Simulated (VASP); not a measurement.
# Rb2V (Pn-3m) in VASP: single point with PBE

Aim: the single point of Rb2V with PBE.

Everything below comes from runs of VASP 6.6.1. Logs are shortened: lines on timing, memory, paths and dates and some standing lists are left out, and cuts for length are marked.

## 1. The cell of the first run

It takes space group Pn-3m (No. 224, cubic). The conventional cell has a = 7.783 Å, b = 7.783 Å, c = 7.783 Å, α = 90.00°, β = 90.00°, γ = 90.00°. Rb (site symmetry -3m) has 2 V at 3.37 Å within 4.4 Å. Within 4.4 Å of V (site symmetry -43m) lie 4 Rb at 3.37 Å.

## 2. Single point, PBE, collinear spin, ferromagnetic start

INCAR

```
PREC     = Accurate       # precision mode
ENCUT    = 520            # plane-wave cutoff, eV
EDIFF    = 1E-6           # SCF threshold, eV
ISMEAR   = 0              # smearing method
SIGMA    = 0.1            # smearing width, eV
LREAL    = False          # projectors in reciprocal space
LASPH    = True           # aspherical terms in the spheres
NELM     = 150            # most SCF steps
ALGO     = Normal         # electronic algorithm
ISIF     = 2              # what is computed and relaxed
LWAVE    = False          # write WAVECAR
LCHARG   = False          # write CHGCAR
ISPIN    = 2              # spin polarisation
MAGMOM   = 0.12 0.12 0.12 0.12 3.53 3.53 # initial moments
LORBIT   = 11             # projections on sites
LMAXMIX  = 4              # l up to which the mixer works
GGA      = PE             # functional
NBANDS   = 44             # bands
```

KPOINTS

```
Automatic mesh
0
Gamma
  4 4 4
```

POSCAR

```
Rb2V
1.0
    7.7832160445      0.0000000000      0.0000000000
    0.0000000000      7.7832160445      0.0000000000
    0.0000000000      0.0000000000      7.7832160445
Rb V
4 2
Direct
    0.2500000000      0.2500000000      0.2500000000
    0.2500000000      0.7500000000      0.7500000000
    0.7500000000      0.7500000000      0.2500000000
    0.7500000000      0.2500000000      0.7500000000
    0.0000000000      0.0000000000      0.0000000000
    0.5000000000      0.5000000000      0.5000000000
```

Potentials or basis: VASP PAW PBE potentials, release 64 (Rb_sv, V_sv).

Started as:

```sh
$ cat potpaw_PBE.64/Rb_sv/POTCAR potpaw_PBE.64/V_sv/POTCAR > POTCAR
$ mpirun -np 1 vasp_std > vasp.out
```

OUTCAR:

```text
PREC = Accurate
   ENCUT = 520
   EDIFF = 1E-6
   ISMEAR = 0
   LREAL = False
   LASPH = True
   NELM = 150
   ISIF = 2
   ISPIN = 2
   LORBIT = 11
   GGA = PE

 ion  position               nearest neighbor table
   1  0.250  0.250  0.250-   5 3.37   6 3.37   4 5.50   2 5.50   3 5.50   2 5.50   4 5.50   2 5.50
                             3 5.50   2 5.50   3 5.50   4 5.50   4 5.50   3 5.50
   2  0.250  0.750  0.750-   5 3.37   6 3.37   4 5.50   1 5.50   3 5.50   1 5.50   3 5.50   1 5.50
                             4 5.50   1 5.50   3 5.50   4 5.50   3 5.50   4 5.50
   3  0.750  0.750  0.250-   5 3.37   6 3.37   4 5.50   1 5.50   2 5.50   2 5.50   4 5.50   1 5.50
                             4 5.50   4 5.50   1 5.50   2 5.50   2 5.50   1 5.50
   4  0.750  0.250  0.750-   5 3.37   6 3.37   3 5.50   1 5.50   2 5.50   1 5.50   3 5.50   2 5.50
                             3 5.50   3 5.50   1 5.50   2 5.50   1 5.50   2 5.50
   5  0.000  0.000  0.000-   1 3.37   2 3.37   3 3.37   4 3.37
   6  0.500  0.500  0.500-   1 3.37   2 3.37   3 3.37   4 3.37

  LATTYP: Found a simple cubic cell.
 ALAT       =     7.7832160445

  Lattice vectors:

 A1 = (   7.7832160445,   0.0000000000,   0.0000000000)
 A2 = (   0.0000000000,   7.7832160445,   0.0000000000)
 A3 = (   0.0000000000,   0.0000000000,   7.7832160445)

Analysis of symmetry for initial positions (statically):
=====================================================================
 Subroutine PRICEL returns:
 Original cell was already a primitive cell.

 Routine SETGRP: Setting up the symmetry group for a
 simple cubic supercell.

 Subroutine GETGRP returns: Found 48 space group operations
 (whereof 24 operations were pure point group operations)
 out of a pool of 48 trial point group operations.

The static configuration has the point symmetry T_d .
 The point group associated with its full space group is O_h .

Analysis of symmetry for dynamics (positions and initial velocities):
=====================================================================
 Subroutine PRICEL returns:
 Original cell was already a primitive cell.

 Routine SETGRP: Setting up the symmetry group for a
 simple cubic supercell.

 Subroutine GETGRP returns: Found 48 space group operations
 (whereof 24 operations were pure point group operations)
 out of a pool of 48 trial point group operations.

The dynamic configuration has the point symmetry T_d .
 The point group associated with its full space group is O_h .

Analysis of structural, dynamic, and magnetic symmetry:
=====================================================================
 Subroutine PRICEL returns:
 Original cell was already a primitive cell.

 Routine SETGRP: Setting up the symmetry group for a
 simple cubic supercell.

 Subroutine GETGRP returns: Found 48 space group operations
 (whereof 24 operations were pure point group operations)
 out of a pool of 48 trial point group operations.

The overall configuration has the point symmetry T_d .
 The point group associated with its full space group is O_h .

 Subroutine INISYM returns: Found 48 space group operations
 (whereof 24 operations are pure point group operations),
 and found     1 'primitive' translations

----------------------------------------------------------------------------------------

                                     Primitive cell

  volume of cell :     471.4952

  direct lattice vectors                    reciprocal lattice vectors
     7.783216044  0.000000000  0.000000000     0.128481594  0.000000000  0.000000000
     0.000000000  7.783216044  0.000000000     0.000000000  0.128481594  0.000000000
     0.000000000  0.000000000  7.783216044     0.000000000  0.000000000  0.128481594

  length of vectors
     7.783216044  7.783216044  7.783216044     0.128481594  0.128481594  0.128481594

  position of ions in fractional coordinates (direct lattice)
     0.250000000  0.250000000  0.250000000
     0.250000000  0.750000000  0.750000000
     0.750000000  0.750000000  0.250000000
     0.750000000  0.250000000  0.750000000
     0.000000000  0.000000000  0.000000000
     0.500000000  0.500000000  0.500000000

  ion indices of the primitive-cell ions
   primitive index   ion index
                 1           1
                 2           2
                 3           3
                 4           4
                 5           5
                 6           6

----------------------------------------------------------------------------------------

 KPOINTS: Automatic mesh

Automatic generation of k-mesh.
 Grid dimensions read from file:
 generate k-points for:    4    4    4

 Generating k-lattice:

  Cartesian coordinates                     Fractional coordinates (reciprocal lattice)
     0.032120398  0.000000000  0.000000000     0.250000000  0.000000000  0.000000000
     0.000000000  0.032120398  0.000000000     0.000000000  0.250000000  0.000000000
     0.000000000  0.000000000  0.032120398     0.000000000  0.000000000  0.250000000

  Length of vectors
     0.032120398  0.032120398  0.032120398

  Shift w.r.t. Gamma in fractional coordinates (k-lattice)
     0.000000000  0.000000000  0.000000000

 Subroutine IBZKPT returns following result:
 ===========================================

 Found     10 irreducible k-points:

 Following reciprocal coordinates:
            Coordinates               Weight
  0.000000  0.000000  0.000000      1.000000
  0.250000  0.000000  0.000000      6.000000
  0.500000  0.000000  0.000000      3.000000
  0.250000  0.250000  0.000000     12.000000
  0.500000  0.250000  0.000000     12.000000
  0.500000  0.500000  0.000000      3.000000
  0.250000  0.250000  0.250000      8.000000
  0.500000  0.250000  0.250000     12.000000
  0.500000  0.500000  0.250000      6.000000
  0.500000  0.500000  0.500000      1.000000
   k-points           NKPTS =     10   k-points in BZ     NKDIM =     10   number of bands    NBANDS=     44
   number of dos      NEDOS =    301   number of ions     NIONS =      6
   total plane-waves  NPLWV = 216000
   dimension x,y,z NGX =    60 NGY =   60 NGZ =   60
   dimension x,y,z NGXF=   120 NGYF=  120 NGZF=  120
   ions per type =               4   2
   NGX,Y,Z   is equivalent  to a cutoff of  12.82, 12.82, 12.82 a.u.
   NGXF,Y,Z  is equivalent  to a cutoff of  25.63, 25.63, 25.63 a.u.
 SYSTEM =  unknown system
   PREC   = accura    normal or accurate (medium, high low for compatibility)
   ISTART =      0    job   : 0-new  1-cont  2-samecut
   ICHARG =      2    charge: 1-file 2-atom 10-const
   ISPIN  =      2    spin polarized calculation?
   LNONCOLLINEAR =      F non collinear calculations
   LSORBIT =      F    spin-orbit coupling
   LASPH  =      T    aspherical Exc in radial PAW
   ENCUT  =  520.0 eV  38.22 Ry    6.18 a.u.  14.47 14.47 14.47*2*pi/ulx,y,z
   NELM   =    150;   NELMIN=  2; NELMDL= -5     # of ELM steps
   EDIFF  = 0.1E-05   stopping-criterion for ELM
   LREAL  =      F    real-space projection
   EDIFFG = 0.1E-04   stopping-criterion for IOM
   NSW    =      0    number of steps for IOM
   IBRION =     -1    ionic relax: 0-MD 1-quasi-New 2-CG
   NFREE  =      0    steps in history (QN), initial steepest desc. (CG)
   ISIF   =      2    stress and relaxation
   ISYM   =      2    0-nonsym 1-usesym 2-fastsym
   POTIM  = 0.5000    time-step for ionic-motion
   TEBEG  =    0.0;   TEEND  =   0.0 temperature during run
   PSTRESS=    0.0 pullay stress
   NELECT =      62.0000    total number of electrons
   NUPDOWN=      -1.0000    fix difference up-down
   EMIN   =  10.00;   EMAX   =-10.00  energy-range for DOS
   EFERMI =   0.00;   METHOD = LEGACY
   ISMEAR =     0;   SIGMA  =   0.10  broadening in eV -4-tet -1-fermi 0-gaus
   EFERMI_NEDOS =   21; number of points for ismear=-14 and -15
   IALGO  =     38    algorithm
   IMIX   =      4    mixing-type and parameters
     AMIX     =   0.40;   BMIX     =  1.00
     AMIX_MAG =   1.60;   BMIX_MAG =  1.00
  volume/ion in A,a.u.               =      78.58       530.30
  Fermi-wavevector in a.u.,A,eV,Ry     =   0.832491  1.573180  9.429403  0.693042
  Thomas-Fermi vector in A             =   1.945556
   LORBIT       =     11    0 simple, 1 ext, 2 COOP (PROOUT), +10 PAW based schemes
   GGA     = PE    functional components
   LHFCALC =     F    Hartree Fock is set to
   AEXX    =    0.0000 exact exchange contribution
   IVDW    =     0    specifies the selected vdW correction
   LEPSILON=     F    determine dielectric tensor
   LRPA    =     F    only Hartree local field effects (RPA)
 spin polarized calculation
 Gauss-broadening in eV      SIGMA  =   0.10
  energy-cutoff  :      520.00
  volume of cell :      471.50
 maximum number of plane-waves:     12797
 NGX is ok and might be reduce to    60

 number of electron      62.0000014 magnetization       9.7256276

 number of electron      62.0000014 magnetization      10.0154532

 Free energy of the ion-electron system (eV)
  ---------------------------------------------------
  ext. energy  EPLUGINS =         0.00000000
  ---------------------------------------------------
  free energy    TOTEN  =       -13.07731034 eV

  energy without entropy =      -13.01852079  energy(sigma->0) =      -13.04791557

 E-fermi :  -0.0768     XC(G=0):  -5.4957

 val. band max:       -0.0844895134   @ k =   0.5000   0.5000   0.0000
 cond. band min:      -0.0562131942   @ k =   0.2500   0.2500   0.0000
 fundamental gap:      0.0282763192
 Fermi energy:        -0.0768374945

 spin component 1

 k-point     1 :       0.0000    0.0000    0.0000
  band No.  band energies     occupation
      1     -64.2648      1.00000
      2     -64.2648      1.00000
      3     -38.2107      1.00000
      4     -38.2107      1.00000
      5     -38.2107      1.00000
      6     -38.2106      1.00000
[... 35 lines left out ...]
     42       1.6469      0.00000
     43       2.1326      0.00000
[... 372 lines left out ...]
      2     -64.2648      1.00000
      3     -38.2107      1.00000
      4     -38.2107      1.00000
      5     -38.2107      1.00000
      6     -38.2106      1.00000
[... 35 lines left out ...]
     42       0.5369      0.00000
     43       2.2874      0.00000
 Fermi energy:        -0.0768374945

 spin component 2

 k-point     1 :       0.0000    0.0000    0.0000
  band No.  band energies     occupation
      1     -61.1365      1.00000
      2     -61.1365      1.00000
      3     -35.1036      1.00000
      4     -35.1036      1.00000
      5     -35.1036      1.00000
      6     -35.1035      1.00000
[... 35 lines left out ...]
     42       3.1865      0.00000
     43       3.2146      0.00000
[... 372 lines left out ...]
      2     -61.1365      1.00000
      3     -35.1036      1.00000
      4     -35.1036      1.00000
      5     -35.1036      1.00000
      6     -35.1035      1.00000
[... 35 lines left out ...]
     42       2.6950      0.00000
     43       2.9207      0.00000
 [bands above 43 left out]

------------------------ aborting loop because EDIFF is reached ----------------------------------------

  FORCE on cell =-STRESS in cart. coord.  units (eV):
  Direction    XX          YY          ZZ          XY          YZ          ZX
  --------------------------------------------------------------------------------------
  -------------------------------------------------------------------------------------
  Total        0.3014254      0.3014254      0.3014254      0.0000000     -0.0000000      0.0000000
  in kB        1.0242669      1.0242669      1.0242669      0.0000000     -0.0000000      0.0000000
  external PRESSURE =       1.0242669 kB  Pullay stress =       0.0000000 kB

 VOLUME and BASIS-vectors are now :
 -----------------------------------------------------------------------------
  energy-cutoff  :      520.00
  volume of cell :      471.50
      direct lattice vectors                 reciprocal lattice vectors
     7.783216044  0.000000000  0.000000000     0.128481594  0.000000000  0.000000000
     0.000000000  7.783216044  0.000000000     0.000000000  0.128481594  0.000000000
     0.000000000  0.000000000  7.783216044     0.000000000  0.000000000  0.128481594

 POSITION                                       TOTAL-FORCE (eV/Angst)
 -----------------------------------------------------------------------------------
      1.94580      1.94580      1.94580         0.000000     -0.000000     -0.000000
      1.94580      5.83741      5.83741         0.000000     -0.000000     -0.000000
      5.83741      5.83741      1.94580        -0.000000      0.000000      0.000000
      5.83741      1.94580      5.83741        -0.000000      0.000000      0.000000
      0.00000      0.00000      0.00000        -0.000000      0.000000      0.000000
      3.89161      3.89161      3.89161         0.000000     -0.000000     -0.000000
 -----------------------------------------------------------------------------------
    total drift:                               -0.000000      0.000000     -0.000000

  FREE ENERGIE OF THE ION-ELECTRON SYSTEM (eV)
  ---------------------------------------------------
  free  energy   TOTEN  =       -13.0773103438 eV

  energy  without entropy=      -13.0185207912  energy(sigma->0) =      -13.04791557

 total charge

# of ion       s       p       d       tot
------------------------------------------
    1        1.960   5.316   0.028   7.304
    2        1.960   5.316   0.028   7.304
    3        1.960   5.316   0.028   7.304
    4        1.960   5.316   0.028   7.304
    5        2.272   5.973   3.208  11.454
    6        2.272   5.973   3.208  11.454
--------------------------------------------------
tot         12.384  33.212   6.528  52.125

 magnetization (x)

# of ion       s       p       d       tot
------------------------------------------
    1        0.006   0.012   0.022   0.039
    2        0.006   0.012   0.022   0.039
    3        0.006   0.012   0.022   0.039
    4        0.006   0.012   0.022   0.039
    5        0.073   0.022   3.203   3.298
    6        0.073   0.022   3.203   3.298
--------------------------------------------------
tot          0.170   0.091   6.492   6.754
```

Run time: 7.3 min. Hardware: 1 thread of Intel Xeon (Emerald Rapids), shared host; peak memory 0.84 GiB.

What came out:

```yaml
Free_energy: -13.0773 eV
Pressure: 0.1 GPa
Band_gap_on_the_k_mesh: zero (filled and empty bands overlap)
Net_moment: 10.02 μB per cell
Site_moments: Rb +0.04; V +3.30 μB
Valence_electrons_inside_the_program's_atomic_spheres: Rb 7.30; V 11.45
```

The gap in the log of VASP goes by the Fermi energy; the results here count the filled bands.